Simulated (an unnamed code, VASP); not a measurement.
**Two plane-wave programs on FePt**

```xyz
2
Lattice="2.7291 0.0000 0.0000 0.0000 2.7291 0.0000 0.0000 0.0000 3.7652" Properties=species:S:1:pos:R:3 pbc="T T T"
Fe    1.3646    1.3646    1.8826
Pt    0.0000    0.0000    0.0000
```

Alike in both runs: functional PBE; k mesh 20 × 20 × 14; occupations gaussian, width 0.1 eV; collinear spin.

The unnamed code relaxed the structure, and its values are those at the end. VASP's run is a single point on that final structure, the one shown.

```csv
,VASP,unnamed code
version,VASP 6.6.1,unnamed code
potentials or method,"VASP PAW PBE potentials, release 64 (Fe, Pt)","scalar-relativistic, plane waves, PAW"
plane-wave cutoff (eV),600,420
valence electrons in the cell,18,34
```

```csv
,VASP,unnamed code,unnamed code less VASP
gap on the k mesh at the Fermi level (eV),none,none,-
pressure (GPa),-0.4,0.0,+0.41
net moment per atom (μB),1.65,1.65,+0.003
size of the moment on the site where the two differ most (μB),0.33,0.38,+0.057
```

Site moments also hang on the region over which each program counts them. A gap of «none» marks a metal or a gap that the smearing closes. VASP's potentials hold 18 valence electrons a cell and the unnamed code's 34, so a difference there can come from the potentials and not from the codes.

Spin-orbit coupling is off throughout.

How long it took:

|  | unnamed code | VASP |
| --- | --- | --- |
| wall time | 108 s | not given |
| run on | 4 threads | 1 core |
| processor | Intel Xeon at 2.5 GHz (Skylake/Cascade Lake) | Intel Xeon 6975P-C (Granite Rapids) |
| launch command | `dft run input.yaml --threads 4 --pin off --max-ram 8192MiB --backend cpu --events-out ev --progress --plain --runs-dir out` | `mpirun -np 1 vasp_std > vasp.out` |

Each time is that of a single run on a host shared with other jobs, which can slow it. The unnamed code's time covers its whole relaxation, of 4 steps. The unnamed code was a development build. These times show the scale of the cost.
